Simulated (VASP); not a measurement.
A run of VASP 6.6.1 is set up as follows.

File INCAR:

```
SYSTEM = TaGe3Pt2
ALGO = Normal
EDIFF = 1E-6
ENCUT = 500
GGA = PE
GGA_COMPAT = .FALSE.
ISIF = 2
ISMEAR = 0
LASPH = .TRUE.
LCHARG = .FALSE.
LREAL = .FALSE.
LWAVE = .FALSE.
NBANDS = 46
NELM = 120
PREC = Accurate
SIGMA = 0.1
```

KPOINTS

```
k-points
0
G
  8 8 6
  0 0 0
```

File POSCAR:

```
TaGe3Pt2
1.0
    4.4501341754      0.0000000000      0.0000000000
    0.0000000000      4.4501341754      0.0000000000
    0.0000000000      0.0000000000      6.0887032977
Ta Ge Pt
1 3 2
Direct
    0.5000000000      0.5000000000      0.0000000000
    0.0000000000      0.0000000000      0.0000000000
    0.5000000000      0.5000000000      0.5000000000
    0.0000000000      0.0000000000      0.5000000000
    0.5000000000      0.0000000000      0.7689457270
    0.0000000000      0.5000000000      0.2310542730
```

Potentials or basis: VASP PAW PBE potentials, release 64 (Ta_pv, Ge_d, Pt).

Run with:

```sh
$ cat potpaw_PBE.64/Ta_pv/POTCAR potpaw_PBE.64/Ge_d/POTCAR potpaw_PBE.64/Pt/POTCAR > POTCAR
$ mpirun -np 1 vasp_std > vasp.out
```

(1) Estimate the pressure.

(2) What does it give for the band gap on the k mesh?

(3) Predict the largest force.

Answers

(1) -6.9 GPa.

(2) zero (an odd number of electrons rules out a gap without spin polarisation).

(3) 0.005 eV/Å.

Caveat: the cell stands under tension; spin-orbit coupling is left out, which moves the levels of the heavy elements; an odd number of electrons without spin polarisation forces a metal; a magnetic or distorted state may lie lower.

Cost: the PBE single point behind this (6 atoms in its input) needed 5 min (wall time) on one MPI rank of virtual AMD Turin. The host was shared, so the time is rough.
